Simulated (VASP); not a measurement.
A run of VASP 6.6.1 is set up as follows.

Contents of INCAR:

```
SYSTEM = Ni
ALGO = Normal
EDIFF = 1E-7
ENCUT = 520
GGA = PS
ISIF = 2
ISMEAR = -1
LASPH = .True.
LCHARG = .False.
LREAL = .False.
LWAVE = .False.
NBANDS = 22
NELM = 100
PREC = Accurate
SIGMA = 0.1
```

File KPOINTS:

```
k-points
0
Gamma
  10 10 15
  0 0 0
```

Contents of POSCAR:

```
Ni
1.0
    3.9307638014      0.0000000000      0.0000000000
   -1.9653819007      3.4041413083      0.0000000000
    0.0000000000      0.0000000000      2.3640463770
Ni
3
Direct
    1.0000000000      1.0000000000      0.0000000000
    0.3333333333      0.6666666667      0.5000000000
    0.6666666667      0.3333333333      0.5000000000
```

Potentials or basis: VASP PAW PBE potentials, release 64 (Ni).

Run with:

```bash
$ cat potpaw_PBE.64/Ni/POTCAR > POTCAR
$ mpirun -np 1 vasp_std > vasp.out
```

**Question.** Predict the band gap on the k mesh.

**Answer.** Zero (band 15 reaches 9.91 eV, above the bottom of band 16 at 9.32 eV).

**Question.** Estimate the pressure.

**Answer.** 0.0 GPa.

Stress tensor (GPa, compression positive):
```
 0.06  0.00  0.00
 0.00  0.06  0.00
 0.00  0.00 -0.23
```

Caveat: the PAW data sets were made with another functional, which shifts forces and pressure a little; the run has no spin polarisation. Spin polarisation is off, so any magnetic state and its effect on volume and gap are missing.

Run time: the PBEsol single point behind this (3 atoms in its input) took 66 s on one MPI rank of Intel Xeon Platinum 8259CL (Skylake/Cascade Lake). The host was shared with other jobs.
